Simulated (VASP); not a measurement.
# ZnO (P6_3/mmc) in VASP: single point with r2SCAN

Aim: the single point of ZnO with r2SCAN.

Program: VASP 6.6.1. These are calculated values, not measurements. Logs are shortened: lines on timing, memory, paths and dates and some standing lists are left out, and cuts for length are marked.

## (1) The cell of the first run

It takes space group P6_3/mmc (No. 194, hexagonal). The conventional cell has a = 3.417 Å, b = 3.417 Å, c = 4.474 Å, α = 90.00°, β = 90.00°, γ = 120.00°. Zn (site symmetry -6m2) has 5 O at 1.97 to 2.24 Å within 2.6 Å. Within 2.6 Å of O (site symmetry -6m2) lie 5 Zn at 1.97 to 2.24 Å.

## (2) Single point, r2SCAN

Input file POSCAR:

```
ZnO
1.0
    3.4173293143      0.0000000000      0.0000000000
   -1.7086646571      2.9594939993      0.0000000000
    0.0000000000      0.0000000000      4.4735388446
Zn O
2 2
Direct
    0.3333333333      0.6666666667      0.0000000000
    0.6666666667      0.3333333333      0.5000000000
    0.3333333333      0.6666666667      0.5000000000
    0.6666666667      0.3333333333      1.0000000000
```

Input file INCAR.step1:

```
SYSTEM = ZnO
  PREC = Accurate
  ENCUT = 660
  ISMEAR = 0
  SIGMA = 0.02
  LREAL = .FALSE.
  LASPH = .TRUE.
  NELM = 120
  NBANDS = 26
  GGA = PE
  ALGO = Normal
  EDIFF = 1E-5
  LWAVE = .TRUE.
  LCHARG = .FALSE.
  GGA_COMPAT = .FALSE.
```

Input file INCAR.step2:

```
SYSTEM = ZnO
  PREC = Accurate
  ENCUT = 660
  EDIFF = 1E-6
  ISMEAR = 0
  SIGMA = 0.02
  LREAL = .FALSE.
  LASPH = .TRUE.
  NELM = 120
  ALGO = Normal
  ISIF = 2
  LWAVE = .FALSE.
  LCHARG = .TRUE.
  METAGGA = R2SCAN
  LMIXTAU = .TRUE.
  LELF = .TRUE.
  LVHAR = .TRUE.
  NBANDS = 26
  ISTART = 1
  GGA_COMPAT = .FALSE.
```

Input file KPOINTS:

```
regular mesh
0
G
  12 12 8
  0 0 0
```

Potentials or basis: VASP PAW PBE potentials, release 64 (Zn, O).

The run is started by

```console
$ cat potpaw_PBE.64/Zn/POTCAR potpaw_PBE.64/O/POTCAR > POTCAR
$ cp INCAR.step1 INCAR
$ mpirun -np 1 vasp_std > vasp.out
$ cp INCAR.step2 INCAR
$ mpirun -np 1 vasp_std > vasp.out
```

OUTCAR:

```text
SYSTEM = ZnO
   PREC = Accurate
   ENCUT = 660
   EDIFF = 1E-6
   ISMEAR = 0
   LREAL = .FALSE.
   LASPH = .TRUE.
   NELM = 120
   ISIF = 2
   METAGGA = R2SCAN
   ISTART = 1

 ion  position               nearest neighbor table
   1  0.333  0.667  0.000-   4 1.97   4 1.97   4 1.97   3 2.24   3 2.24   2 2.98   2 2.98   2 2.98
                             2 2.98   2 2.98   2 2.98
   2  0.667  0.333  0.500-   3 1.97   3 1.97   3 1.97   4 2.24   4 2.24   1 2.98   1 2.98   1 2.98
                             1 2.98   1 2.98   1 2.98
   3  0.333  0.667  0.500-   2 1.97   2 1.97   2 1.97   1 2.24   1 2.24
   4  0.667  0.333  0.000-   1 1.97   1 1.97   1 1.97   2 2.24   2 2.24

  LATTYP: Found a hexagonal cell.
 ALAT       =     3.4173293143
 C/A-ratio  =     1.3090745530

  Lattice vectors:

 A1 = (   3.4173293143,   0.0000000000,   0.0000000000)
 A2 = (  -1.7086646571,   2.9594939993,   0.0000000000)
 A3 = (   0.0000000000,   0.0000000000,   4.4735388446)

Analysis of symmetry for initial positions (statically):
=====================================================================
 Subroutine PRICEL returns:
 Original cell was already a primitive cell.

 Routine SETGRP: Setting up the symmetry group for a
 hexagonal supercell.

 Subroutine GETGRP returns: Found 24 space group operations
 (whereof 12 operations were pure point group operations)
 out of a pool of 24 trial point group operations.

The static configuration has the point symmetry D_3h.
 The point group associated with its full space group is D_6h.

Analysis of symmetry for dynamics (positions and initial velocities):
=====================================================================
 Subroutine PRICEL returns:
 Original cell was already a primitive cell.

 Routine SETGRP: Setting up the symmetry group for a
 hexagonal supercell.

 Subroutine GETGRP returns: Found 24 space group operations
 (whereof 12 operations were pure point group operations)
 out of a pool of 24 trial point group operations.

The dynamic configuration has the point symmetry D_3h.
 The point group associated with its full space group is D_6h.

 Subroutine INISYM returns: Found 24 space group operations
 (whereof 12 operations are pure point group operations),
 and found     1 'primitive' translations

----------------------------------------------------------------------------------------

                                     Primitive cell

  volume of cell :      45.2434

  direct lattice vectors                    reciprocal lattice vectors
     3.417329314  0.000000000  0.000000000     0.292626173  0.168947800  0.000000000
    -1.708664657  2.959493999  0.000000000     0.000000000  0.337895600  0.000000000
     0.000000000  0.000000000  4.473538845     0.000000000  0.000000000  0.223536675

  length of vectors
     3.417329314  3.417329314  4.473538845     0.337895600  0.337895600  0.223536675

  position of ions in fractional coordinates (direct lattice)
     0.333333333  0.666666667  0.000000000
     0.666666667  0.333333333  0.500000000
     0.333333333  0.666666667  0.500000000
     0.666666667  0.333333333  0.000000000

  ion indices of the primitive-cell ions
   primitive index   ion index
                 1           1
                 2           2
                 3           3
                 4           4

----------------------------------------------------------------------------------------

 KPOINTS: regular mesh

Automatic generation of k-mesh.
 Grid dimensions read from file:
 generate k-points for:   12   12    8

 Generating k-lattice:

  Cartesian coordinates                     Fractional coordinates (reciprocal lattice)
     0.024385514  0.014078983  0.000000000     0.083333333  0.000000000  0.000000000
     0.000000000  0.028157967  0.000000000     0.000000000  0.083333333  0.000000000
     0.000000000  0.000000000  0.027942084     0.000000000  0.000000000  0.125000000

  Length of vectors
     0.028157967  0.028157967  0.027942084

  Shift w.r.t. Gamma in fractional coordinates (k-lattice)
     0.000000000  0.000000000  0.000000000

 Subroutine IBZKPT returns following result:
 ===========================================

 Found     95 irreducible k-points:

 Following reciprocal coordinates:
            Coordinates               Weight
  0.000000  0.000000  0.000000      1.000000
  0.083333  0.000000  0.000000      6.000000
  0.166667  0.000000  0.000000      6.000000
  0.250000 -0.000000  0.000000      6.000000
  0.333333  0.000000  0.000000      6.000000
  0.416667 -0.000000  0.000000      6.000000
[... 16 lines left out ...]
  0.250000 -0.000000  0.125000     12.000000
  0.333333  0.000000  0.125000     12.000000
 [... further k-points ...]
   k-points           NKPTS =     95   k-points in BZ     NKDIM =     95   number of bands    NBANDS=     26
   number of dos      NEDOS =    301   number of ions     NIONS =      4
   total plane-waves  NPLWV =  36000
   dimension x,y,z NGX =    30 NGY =   30 NGZ =   40
   dimension x,y,z NGXF=    60 NGYF=   60 NGZF=   80
   ions per type =               2   2
   NGX,Y,Z   is equivalent  to a cutoff of  14.59, 14.59, 14.86 a.u.
   NGXF,Y,Z  is equivalent  to a cutoff of  29.19, 29.19, 29.73 a.u.
 SYSTEM =  ZnO
   PREC   = accura    normal or accurate (medium, high low for compatibility)
   ISTART =      1    job   : 0-new  1-cont  2-samecut
   ICHARG =      0    charge: 1-file 2-atom 10-const
   ISPIN  =      1    spin polarized calculation?
   LNONCOLLINEAR =      F non collinear calculations
   LSORBIT =      F    spin-orbit coupling
   LASPH  =      T    aspherical Exc in radial PAW
   ENCUT  =  660.0 eV  48.51 Ry    6.96 a.u.   7.16  7.16  9.37*2*pi/ulx,y,z
   NELM   =    120;   NELMIN=  2; NELMDL=  0     # of ELM steps
   EDIFF  = 0.1E-05   stopping-criterion for ELM
   LREAL  =      F    real-space projection
   EDIFFG = 0.1E-04   stopping-criterion for IOM
   NSW    =      0    number of steps for IOM
   IBRION =     -1    ionic relax: 0-MD 1-quasi-New 2-CG
   NFREE  =      0    steps in history (QN), initial steepest desc. (CG)
   ISIF   =      2    stress and relaxation
   ISYM   =      2    0-nonsym 1-usesym 2-fastsym
   POTIM  = 0.5000    time-step for ionic-motion
   TEBEG  =    0.0;   TEEND  =   0.0 temperature during run
   PSTRESS=    0.0 pullay stress
   NELECT =      36.0000    total number of electrons
   NUPDOWN=      -1.0000    fix difference up-down
   EMIN   =  10.00;   EMAX   =-10.00  energy-range for DOS
   EFERMI =   0.00;   METHOD = LEGACY
   ISMEAR =     0;   SIGMA  =   0.02  broadening in eV -4-tet -1-fermi 0-gaus
   EFERMI_NEDOS =   21; number of points for ismear=-14 and -15
   IALGO  =     38    algorithm
   IMIX   =      4    mixing-type and parameters
     AMIX     =   0.40;   BMIX     =  1.00
     AMIX_MAG =   1.60;   BMIX_MAG =  1.00
  volume/ion in A,a.u.               =      11.31        76.33
  Fermi-wavevector in a.u.,A,eV,Ry     =   1.517017  2.866747 31.311646  2.301341
  Thomas-Fermi vector in A             =   2.626329
   LORBIT       =      0    0 simple, 1 ext, 2 COOP (PROOUT), +10 PAW based schemes
   METAGGA = R2SCAN    functional components
   LHFCALC =     F    Hartree Fock is set to
   AEXX    =    0.0000 exact exchange contribution
   IVDW    =     0    specifies the selected vdW correction
   LEPSILON=     F    determine dielectric tensor
   LRPA    =     F    only Hartree local field effects (RPA)
 non-spin polarized calculation
 Gauss-broadening in eV      SIGMA  =   0.02
  energy-cutoff  :      660.00
  volume of cell :       45.24
 maximum number of plane-waves:      1785
 NGX is ok and might be reduce to    30

 number of electron      36.0000005 magnetization

 Free energy of the ion-electron system (eV)
  ---------------------------------------------------
  ext. energy  EPLUGINS =         0.00000000
  ---------------------------------------------------
  free energy    TOTEN  =       -36.08993864 eV

  energy without entropy =      -36.08993864  energy(sigma->0) =      -36.08993864

 E-fermi :   1.1975     XC(G=0): -11.9810

 val. band max:        1.1168831370   @ k =   0.3333   0.3333   0.5000
 cond. band min:       2.5940619251   @ k =   0.0000   0.0000   0.0000
 fundamental gap:      1.4771787881
 Fermi energy:         1.1974740357

 k-point     1 :       0.0000    0.0000    0.0000
  band No.  band energies     occupation
      1     -17.9978      2.00000
      2     -16.8403      2.00000
      3      -4.7718      2.00000
      4      -4.7718      2.00000
      5      -4.6481      2.00000
      6      -4.6481      2.00000
[... 18 lines left out ...]
     25      15.2936      0.00000
     26      17.2853      0.00000

 k-point     2 :       0.0833    0.0000    0.0000
  band No.  band energies     occupation
      1     -17.9614      2.00000
      2     -16.8364      2.00000
      3      -4.7758      2.00000
      4      -4.7412      2.00000
      5      -4.6666      2.00000
      6      -4.5973      2.00000
[... 18 lines left out ...]
     25      15.4712      0.00000
     26      18.2027      0.00000

 k-point     3 :       0.1667    0.0000    0.0000
  band No.  band energies     occupation
      1     -17.8576      2.00000
      2     -16.8288      2.00000
      3      -4.8120      2.00000
      4      -4.6682      2.00000
      5      -4.6457      2.00000
      6      -4.4572      2.00000
[... 18 lines left out ...]
     25      16.0027      0.00000
     26      17.1180      0.00000

 k-point     4 :       0.2500   -0.0000    0.0000
  band No.  band energies     occupation
      1     -17.7036      2.00000
      2     -16.8289      2.00000
      3      -4.8761      2.00000
      4      -4.5919      2.00000
      5      -4.4904      2.00000
      6      -4.2537      2.00000
[... 18 lines left out ...]
     25      15.7412      0.00000
     26      16.8778      0.00000
[... 496 lines left out ...]
      1     -17.8164      2.00000
      2     -16.8642      2.00000
      3      -4.8361      2.00000
      4      -4.7042      2.00000
      5      -4.6518      2.00000
      6      -4.4836      2.00000
[... 18 lines left out ...]
     25      15.6572      0.00000
     26      16.8979      0.00000

 k-point    23 :       0.2500   -0.0000    0.1250
  band No.  band energies     occupation
      1     -17.6666      2.00000
      2     -16.8568      2.00000
      3      -4.9054      2.00000
      4      -4.6586      2.00000
      5      -4.4958      2.00000
      6      -4.2868      2.00000
[... 18 lines left out ...]
     25      15.6252      0.00000
     26      16.2819      0.00000

 k-point    24 :       0.3333    0.0000    0.1250
  band No.  band energies     occupation
      1     -17.4957      2.00000
      2     -16.8681      2.00000
      3      -4.9499      2.00000
      4      -4.5485      2.00000
      5      -4.3081      2.00000
      6      -4.2303      2.00000
[... 18 lines left out ...]
     25      15.0852      0.00000
     26      16.7480      0.00000

 [... further k-points ...]

------------------------ aborting loop because EDIFF is reached ----------------------------------------

  FORCE on cell =-STRESS in cart. coord.  units (eV):
  Direction    XX          YY          ZZ          XY          YZ          ZX
  --------------------------------------------------------------------------------------
  -------------------------------------------------------------------------------------
  Total        0.3048598      0.3048598      0.1580223      0.0000000      0.0000000      0.0000000
  in kB       10.7958104     10.7958104      5.5959455      0.0000000      0.0000000      0.0000000
  external PRESSURE =       9.0625221 kB  Pullay stress =       0.0000000 kB

 VOLUME and BASIS-vectors are now :
 -----------------------------------------------------------------------------
  energy-cutoff  :      660.00
  volume of cell :       45.24
      direct lattice vectors                 reciprocal lattice vectors
     3.417329314  0.000000000  0.000000000     0.292626173  0.168947800  0.000000000
    -1.708664657  2.959493999  0.000000000     0.000000000  0.337895600  0.000000000
     0.000000000  0.000000000  4.473538845     0.000000000  0.000000000  0.223536675

 POSITION                                       TOTAL-FORCE (eV/Angst)
 -----------------------------------------------------------------------------------
     -0.00000      1.97300      0.00000         0.000000      0.000000      0.000000
      1.70866      0.98650      2.23677        -0.000000      0.000000      0.000000
     -0.00000      1.97300      2.23677         0.000000      0.000000      0.000000
      1.70866      0.98650      0.00000        -0.000000      0.000000      0.000000
 -----------------------------------------------------------------------------------
    total drift:                               -0.000000      0.000000     -0.000000

  FREE ENERGIE OF THE ION-ELECTRON SYSTEM (eV)
  ---------------------------------------------------
  free  energy   TOTEN  =       -36.0899386414 eV

  energy  without entropy=      -36.0899386414  energy(sigma->0) =      -36.08993864
```

It took 9.1 min on 1 thread of AMD EPYC 7R13 (Zen 3), shared host; peak memory 0.25 GiB.

What came out:

```
Free energy            : -36.0899 eV
Pressure               : 0.9 GPa
Band gap on the k mesh : 1.48 eV (least direct gap 1.51 eV)
```

Stress tensor (GPa, compression positive):
```
1.08 0.00 0.00
0.00 1.08 0.00
0.00 0.00 0.56
```

Caveat: the PAW data sets were made with another functional, which shifts forces and pressure a little.
